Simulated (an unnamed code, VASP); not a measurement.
# Two plane-wave programs on TePb

```
Te Pb
1.0
     0.00000    3.32910    3.32910
     3.32910    0.00000    3.32910
     3.32910    3.32910    0.00000
Te Pb
1 1
Direct
  0.50000 0.50000 0.50000
  0.00000 0.00000 0.00000
```

Alike in both runs: task single point; functional PBE; dispersion D3(BJ); k mesh 8 × 8 × 8; occupations gaussian, width 0.02 eV; no spin polarisation.

|  | VASP | unnamed code |
| --- | --- | --- |
| version | VASP 6.6.1 | unnamed code |
| potentials or method | VASP PAW PBE potentials, release 64 (Te, Pb_d) | scalar-relativistic, plane waves, PAW |
| plane-wave cutoff (eV) | 500 | 420 |
| valence electrons in the cell | 20 | 30 |

|  | VASP | unnamed code | unnamed code less VASP |
| --- | --- | --- | --- |
| gap on the k mesh at the Fermi level (eV) | 0.90 | 0.90 | -0.004 |
| least direct gap on the mesh (eV) | 0.90 | 0.90 | -0.004 |
| pressure (GPa) | -1.5 | -1.5 | +0.05 |

VASP's potentials hold 20 valence electrons a cell and the unnamed code's 30, so a difference there can come from the potentials and not from the codes. The unnamed code's warnings: dispersion switch in reach.

Spin-orbit coupling is off throughout.

Run times:

- unnamed code: 0.89 s of wall time on 4 threads of an Arm Neoverse V1, started by `dft run input.yaml --threads 4 --pin off --max-ram 10240MiB --backend cpu --events-out ev --progress --plain --runs-dir out`.

Each run was timed once on a shared host, so it is rough. A run may also have computed things that aren't shown. The unnamed code was a development build.
